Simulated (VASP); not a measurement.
# TiAl (P4mm) in VASP: single point with PBEsol

Aim: the single point of TiAl with PBEsol.

Everything below comes from runs of VASP 6.6.1. Logs are shortened: lines on timing, memory, paths and dates and some standing lists are left out, and cuts for length are marked.

## Step 1: The cell of the first run

The structure is tetragonal, space group P4mm (No. 99). The conventional cell has a = 3.156 Å, b = 3.156 Å, c = 15.469 Å, α = 90.00°, β = 90.00°, γ = 90.00°. Within 3.6 Å of Ti (site symmetry 4mm) lie 8 Al at 2.73 Å and 5 Ti at 3.16 Å. Ti (site symmetry 4mm) has 8 Al at 2.73 Å and 6 Ti at 3.16 Å within 3.6 Å. Ti (site symmetry 4mm) has 4 Al at 2.73 Å and 5 Ti at 3.16 Å within 3.6 Å. Al (site symmetry 4mm) has 4 Ti at 2.73 Å and 5 Al at 3.16 Å within 3.6 Å. Within 3.6 Å of Al (site symmetry 4mm) lie 8 Ti at 2.73 Å and 6 Al at 3.16 Å. Al (site symmetry 4mm) has 8 Ti at 2.73 Å and 5 Al at 3.16 Å within 3.6 Å.

## Step 2: Single point, PBEsol (the distance across one plane changed)

INCAR

```
SYSTEM = TiAl
PREC = Accurate
ENCUT = 550
EDIFF = 1E-6
ISMEAR = 0
SIGMA = 0.15
LREAL = .FALSE.
LASPH = .TRUE.
NELM = 300
ALGO = All
ISIF = 2
LWAVE = .FALSE.
LCHARG = .FALSE.
GGA = PS
NBANDS = 32
GGA_COMPAT = .FALSE.
ISEARCH = 1
KPAR = 4
```

KPOINTS

```
regular mesh
0
G
  19 19 7
  0 0 0
```

POSCAR

```
TiAl
1.0
    0.0000000000     -3.1564740775      0.0000000000
    0.0000000000      0.0000000000     -3.1564740775
   15.4694222324      0.0000000000      0.0000000000
Ti Al
3 3
Direct
    0.0000000000      0.0000000000      0.1530243146
    0.0000000000      0.0000000000      0.3570703371
    0.0000000000      0.0000000000      0.5611163597
    0.5000000000      0.5000000000      0.0510013033
    0.5000000000      0.5000000000      0.2550473259
    0.5000000000      0.5000000000      0.4590933484
```

Potentials or basis: VASP PAW PBE potentials, release 64 (Ti_sv, Al).

Run with:

```sh
> cat potpaw_PBE.64/Ti_sv/POTCAR potpaw_PBE.64/Al/POTCAR > POTCAR
> mpirun -np 4 vasp_std > vasp.out
```

OUTCAR:

```text
SYSTEM = TiAl
   PREC = Accurate
   ENCUT = 550
   EDIFF = 1E-6
   ISMEAR = 0
   LREAL = .FALSE.
   LASPH = .TRUE.
   NELM = 300
   ISIF = 2
   GGA = PS

 ion  position               nearest neighbor table
   1  0.000  0.000  0.153-   5 2.73   5 2.73   5 2.73   5 2.73   4 2.73   4 2.73   4 2.73   4 2.73

   2  0.000  0.000  0.357-   5 2.73   5 2.73   5 2.73   5 2.73   6 2.73   6 2.73   6 2.73   6 2.73

   3  0.000  0.000  0.561-   6 2.73   6 2.73   6 2.73   6 2.73
   4  0.500  0.500  0.051-   1 2.73   1 2.73   1 2.73   1 2.73   5 3.16
   5  0.500  0.500  0.255-   2 2.73   2 2.73   2 2.73   2 2.73   1 2.73   1 2.73   1 2.73   1 2.73
                             6 3.16   4 3.16
   6  0.500  0.500  0.459-   3 2.73   3 2.73   3 2.73   3 2.73   2 2.73   2 2.73   2 2.73   2 2.73
                             5 3.16

  LATTYP: Found a simple tetragonal cell.
 ALAT       =     3.1564740775
 C/A-ratio  =     4.9008551480

  Lattice vectors:

 A1 = (   0.0000000000,  -3.1564740775,   0.0000000000)
 A2 = (   0.0000000000,   0.0000000000,  -3.1564740775)
 A3 = (  15.4694222324,   0.0000000000,   0.0000000000)

Analysis of symmetry for initial positions (statically):
=====================================================================
 Subroutine PRICEL returns:
 Original cell was already a primitive cell.

 Routine SETGRP: Setting up the symmetry group for a
 simple tetragonal supercell.

 Subroutine GETGRP returns: Found  8 space group operations
 (whereof  8 operations were pure point group operations)
 out of a pool of 16 trial point group operations.

The static configuration has the point symmetry C_4v.

Analysis of symmetry for dynamics (positions and initial velocities):
=====================================================================
 Subroutine PRICEL returns:
 Original cell was already a primitive cell.

 Routine SETGRP: Setting up the symmetry group for a
 simple tetragonal supercell.

 Subroutine GETGRP returns: Found  8 space group operations
 (whereof  8 operations were pure point group operations)
 out of a pool of 16 trial point group operations.

The dynamic configuration has the point symmetry C_4v.

 Subroutine INISYM returns: Found  8 space group operations
 (whereof  8 operations are pure point group operations),
 and found     1 'primitive' translations

[... 101 lines left out ...]
   NELM   =    300;   NELMIN=  2; NELMDL= -5     # of ELM steps
   EDIFF  = 0.1E-05   stopping-criterion for ELM
   LREAL  =      F    real-space projection
   EDIFFG = 0.1E-04   stopping-criterion for IOM
   NSW    =      0    number of steps for IOM
   IBRION =     -1    ionic relax: 0-MD 1-quasi-New 2-CG
   NFREE  =      0    steps in history (QN), initial steepest desc. (CG)
   ISIF   =      2    stress and relaxation
   ISYM   =      2    0-nonsym 1-usesym 2-fastsym
   POTIM  = 0.5000    time-step for ionic-motion
   TEBEG  =    0.0;   TEEND  =   0.0 temperature during run
   PSTRESS=    0.0 pullay stress
   NELECT =      45.0000    total number of electrons
   NUPDOWN=      -1.0000    fix difference up-down
   EMIN   =  10.00;   EMAX   =-10.00  energy-range for DOS
   EFERMI =   0.00;   METHOD = LEGACY
   ISMEAR =     0;   SIGMA  =   0.15  broadening in eV -4-tet -1-fermi 0-gaus
   EFERMI_NEDOS =   21; number of points for ismear=-14 and -15
   IALGO  =     58    algorithm
   IMIX   =      4    mixing-type and parameters
     AMIX     =   0.40;   BMIX     =  1.00
     AMIX_MAG =   1.60;   BMIX_MAG =  1.00
  volume/ion in A,a.u.               =      25.69       173.35
  Fermi-wavevector in a.u.,A,eV,Ry     =   1.086058  2.052351 16.048356  1.179521
  Thomas-Fermi vector in A             =   2.222185
   LORBIT       =      0    0 simple, 1 ext, 2 COOP (PROOUT), +10 PAW based schemes
   GGA     = PS    functional components
   LHFCALC =     F    Hartree Fock is set to
   AEXX    =    0.0000 exact exchange contribution
   IVDW    =     0    specifies the selected vdW correction
   LEPSILON=     F    determine dielectric tensor
   LRPA    =     F    only Hartree local field effects (RPA)
 non-spin polarized calculation
 Gauss-broadening in eV      SIGMA  =   0.15
  energy-cutoff  :      550.00
  volume of cell :      154.13
 maximum number of plane-waves:      4557
   NGX = 13   NGY = 13   NGZ = 59

 number of electron      44.9999982 magnetization

 Free energy of the ion-electron system (eV)
  ---------------------------------------------------
  ext. energy  EPLUGINS =         0.00000000
  ---------------------------------------------------
  free energy    TOTEN  =       -36.51215926 eV

  energy without entropy =      -36.42681373  energy(sigma->0) =      -36.46948650

 E-fermi :   4.1616     XC(G=0):  -8.1790

 val. band max:        4.1612474480   @ k =   0.1579   0.0526   0.0000
 cond. band min:       4.1665831962   @ k =   0.2105   0.1579   0.0000
 fundamental gap:      0.0053357481
 Fermi energy:         4.1616094462

 k-point     1 :       0.0000    0.0000    0.0000
  band No.  band energies     occupation
      1     -52.7691      2.00000
      2     -52.5505      2.00000
      3     -52.4056      2.00000
      4     -29.2219      2.00000
      5     -29.0118      2.00000
      6     -29.0021      2.00000
[... 829 lines left out ...]
     31       5.7371      0.00000
     32       5.9427      0.00000

 [... further k-points ...]

------------------------ aborting loop because EDIFF is reached ----------------------------------------

  FORCE on cell =-STRESS in cart. coord.  units (eV):
  Direction    XX          YY          ZZ          XY          YZ          ZX
  --------------------------------------------------------------------------------------
  -------------------------------------------------------------------------------------
  Total       -0.7503365     -3.9268481     -3.9268481      0.0000000      0.0000000     -0.0000000
  in kB       -7.7998832    -40.8202945    -40.8202945      0.0000000      0.0000000     -0.0000000
  external PRESSURE =     -29.8134907 kB  Pullay stress =       0.0000000 kB

 VOLUME and BASIS-vectors are now :
 -----------------------------------------------------------------------------
  energy-cutoff  :      550.00
  volume of cell :      154.13
      direct lattice vectors                 reciprocal lattice vectors
     0.000000000 -3.156474077  0.000000000     0.000000000 -0.316809191  0.000000000
     0.000000000  0.000000000 -3.156474077     0.000000000  0.000000000 -0.316809191
    15.469422232  0.000000000  0.000000000     0.064643655  0.000000000  0.000000000

 POSITION                                       TOTAL-FORCE (eV/Angst)
 -----------------------------------------------------------------------------------
      2.36720      0.00000      0.00000        -0.636444      0.000000      0.000000
      5.52367      0.00000      0.00000         0.020317     -0.000000      0.000000
      8.68015      0.00000      0.00000        -0.242951      0.000000      0.000000
      0.78896     -1.57824     -1.57824         0.482663      0.000000     -0.000000
      3.94543     -1.57824     -1.57824         0.061965      0.000000     -0.000000
      7.10191     -1.57824     -1.57824         0.314450      0.000000     -0.000000
 -----------------------------------------------------------------------------------
    total drift:                               -0.011509     -0.000000     -0.000000

  FREE ENERGIE OF THE ION-ELECTRON SYSTEM (eV)
  ---------------------------------------------------
  free  energy   TOTEN  =       -36.5121592610 eV

  energy  without entropy=      -36.4268209705  energy(sigma->0) =      -36.46949012
```

stdout:

```text
POSCAR found type information on POSCAR TiAl
 POSCAR found :  2 types and       6 ions
 scaLAPACK will be used
 -----------------------------------------------------------------------------
[... 95 lines left out ...]
 gam= 0.518 g(H,U,f)=  0.279E+00 0.323E+00 0.506E-01 ort(H,U,f) = 0.440E+00-0.390E+00-0.507E-01
 gam= 0.518 trial= 0.126  step=  0.0827 mean=  0.1265
 gam= 3.012 g(H,U,f)=  0.207E+00 0.134E+01 0.422E+00 ort(H,U,f) = 0.327E+00-0.187E+00-0.142E+00
 gam= 3.012 trial= 0.122  step=  0.0521 mean=  0.1221
 gam= 0.533 g(H,U,f)=  0.157E+00 0.659E+00 0.233E+00 ort(H,U,f) = 0.119E+00-0.226E-01-0.109E+00
 gam= 0.533 trial= 0.115  step=  0.0236 mean=  0.1151
  continued last =
```

It took 20 min on 4 MPI ranks of Intel Xeon Platinum 8488C (Sapphire Rapids), shared host; peak memory 1.9 GiB.

Results:

```yaml
Free_energy: -36.5122 eV
Pressure: -3.0 GPa
Largest_force: 0.636 eV/Å
Band_gap_on_the_k_mesh: zero (an odd number of electrons rules out a gap without spin polarisation)
```

Forces on the atoms (eV/Å):
```
Ti  -0.636  0.000  0.000
Ti   0.020  0.000  0.000
Ti  -0.243  0.000  0.000
Al   0.483  0.000  0.000
Al   0.062  0.000  0.000
Al   0.314  0.000  0.000
```

Stress tensor (GPa, compression positive):
```
-0.78  0.00  0.00
 0.00 -4.08  0.00
 0.00  0.00 -4.08
```

Levels at points of the mesh, in eV from the Fermi level:
```csv
k point,band 18,band 19,band 20,band 21,band 22,band 23,band 24,band 25,band 26,band 27
"(0.00, 0.00, 0.00)",-1.55,-1.31,-0.94,-0.57,0.00,0.36,0.36,0.74,0.91,0.91
```

Caveat: the cell differs from its parent crystal (the distance across one plane changed); the PAW data sets were made with another functional, which shifts forces and pressure a little.
